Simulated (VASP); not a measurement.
Write the native input for VASP 6.6.1 that does the following.

```yaml
Task: single point
Functional: PBE
Potentials_or_basis: VASP PAW PBE potentials, release 64 (B, N)
Cutoff: 600 eV
k_mesh: 12 × 12 × 12
Occupations: gaussian, width 0.01 eV
Spin: no spin polarisation
Dipole_correction: no
Further_INCAR_settings: ALGO = Normal; EDIFF = 1e-06; NBANDS = 11
```

The structure of BN lies in POSCAR:

```
BN
1.0
    0.0000000000      1.7458259400      1.7458259400
    1.7458259400      0.0000000000      1.7458259400
    1.7458259400      1.7458259400      0.0000000000
B N
1 1
Direct
    0.0000000000      0.0000000000      0.0000000000
    0.5000000000      0.5000000000      0.5000000000
```

One way to write it, as run:

INCAR

```
  PREC = Accurate
  ENCUT = 600
  EDIFF = 1E-6
  ISMEAR = 0
  SIGMA = 0.01
  LREAL = False
  LASPH = True
  NELM = 120
  ALGO = Normal
  ISIF = 2
  LWAVE = False
  LCHARG = False
  GGA = PE
  NBANDS = 11
  GGA_COMPAT = False
```

KPOINTS

```
regular mesh
0
Gamma
  12 12 12
```

Potentials or basis: VASP PAW PBE potentials, release 64 (B, N).

The run is started by

```sh
$ cat potpaw_PBE.64/B/POTCAR potpaw_PBE.64/N/POTCAR > POTCAR
$ mpirun -np 1 vasp_std > vasp.out
```

Results of the run:

```json
{
 "Pressure": "3.6 GPa",
 "Band gap on the k mesh": "1.20 eV, indirect (least direct gap 5.85 eV)"
}
```

Run time: 6.5 s on 1 thread of Intel(R) Xeon(R) Platinum 8559C (Emerald Rapids), on a shared host, peak memory 0.12 GiB.
